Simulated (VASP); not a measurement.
Wanted: the native input for a VASP 6.6.1 run.

```
Task                   : single point
Functional             : PBE
Potentials or basis    : VASP PAW PBE potentials, release 64 (Cu, B)
Cutoff                 : 520 eV
k mesh                 : 4 × 4 × 4
Occupations            : methfessel-paxton, width 0.1 eV
Spin                   : no spin polarisation
Dipole correction      : no
Further INCAR settings : LREAL = Auto; ALGO = Normal; EDIFF = 1e-06; NBANDS = 104
```

The structure of Cu16B (a cell with a defect) lies in POSCAR:

```
Cu16B
1.0
   -3.6303500600      3.6303500600      3.6303500600
    3.6303500600     -3.6303500600      3.6303500600
    3.6303500600      3.6303500600     -3.6303500600
Cu B
16 1
Direct
   -0.0032257220      0.0167336480      0.0165572187
   -0.0030424063      0.2485840167      0.7483867823
   -0.0032454171      0.4801878527      0.4800399331
   -0.0030542509      0.7486211949      0.2485019310
    0.2652370940      0.0169724679      0.7483646081
    0.2469238462      0.2486349760      0.4983345876
    0.2468997439      0.4985619761      0.2483818324
    0.2651074921      0.7485505406      0.0167302048
    0.4969900892     -0.0013084138      0.4984274161
    0.4967946535      0.2485035837      0.2482475478
    0.4969866460      0.4986718829     -0.0016037021
    0.4967519579      0.7486447464      0.7483870577
    0.7468818310     -0.0014588125      0.2483916110
    0.7469482158      0.2486469583     -0.0016298704
    0.7287072751      0.4804550446      0.7483577217
    0.7285833201      0.7485473729      0.4802080987
    0.9971103172      0.7486862025      0.7483800336
```

The input as run:

INCAR

```
SYSTEM = Cu16B
ALGO = Normal
EDIFF = 1E-6
ENCUT = 520
GGA = PE
ISIF = 2
ISMEAR = 1
LASPH = .TRUE.
LCHARG = .FALSE.
LREAL = Auto
LWAVE = .FALSE.
NBANDS = 104
NELM = 80
PREC = Accurate
SIGMA = 0.1
```

KPOINTS

```
k-points
0
G
  4 4 4
  0 0 0
```

Potentials or basis: VASP PAW PBE potentials, release 64 (Cu, B).

Launch:

```bash
$ cat potpaw_PBE.64/Cu/POTCAR potpaw_PBE.64/B/POTCAR > POTCAR
$ mpirun -np 1 vasp_std > vasp.out
```

Results of the run:

The pressure is 8.1 GPa and the largest force is 0.021 eV/Å. The band gap on the k mesh is zero (an odd number of electrons rules out a gap without spin polarisation).

Run time: 38 min on 1 thread of Intel Xeon 8481C (shared host), peak memory 0.63 GiB.
